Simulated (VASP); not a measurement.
A run of VASP 6.6.1 is set up as follows.

INCAR

```
  PREC = Accurate
  ENCUT = 700
  EDIFF = 1E-6
  ISMEAR = 0
  SIGMA = 0.05
  LREAL = F
  LASPH = T
  NELM = 120
  ALGO = Normal
  ISIF = 2
  LWAVE = F
  LCHARG = F
  GGA = PS
  NBANDS = 22
  GGA_COMPAT = F
```

KPOINTS

```
Automatic mesh
0
Gamma
  12 12 6
```

Contents of POSCAR:

```
NiO2
1.0
    2.7134934025      0.0000000000      0.0000000000
   -1.3567467013      2.3499542196      0.0000000000
    0.0000000000      0.0000000000      5.2343287735
Ni O
1 2
Direct
    0.0000000000      0.0000000000      0.5000000000
    0.6666666667      0.3333333333      0.6499533987
    0.3333333333      0.6666666667      0.3500466013
```

Potentials or basis: VASP PAW PBE potentials, release 64 (Ni_sv_GW, O).

Run with:

```console
$ cat potpaw_PBE.64/Ni_sv_GW/POTCAR potpaw_PBE.64/O/POTCAR > POTCAR
$ mpirun -np 1 vasp_std > vasp.out
```

(1) Estimate the band gap on the k mesh.

(2) Predict the largest force.

(3) What does it give for the pressure?

Answers

(1) 1.22 eV (least direct gap 1.82 eV).

(2) 4.467 eV/Å.

(3) 40.1 GPa.

Caveat: the stress differs along the axes, from 33 to 44 GPa; the PAW data sets were made with another functional, which shifts forces and pressure a little; the run has no spin polarisation.

Cost: the PBEsol single point behind this (3 atoms in its input) took 63 s of wall time on one MPI rank of Intel Xeon Platinum 8488C (Sapphire Rapids). The host was shared, so the time is rough.
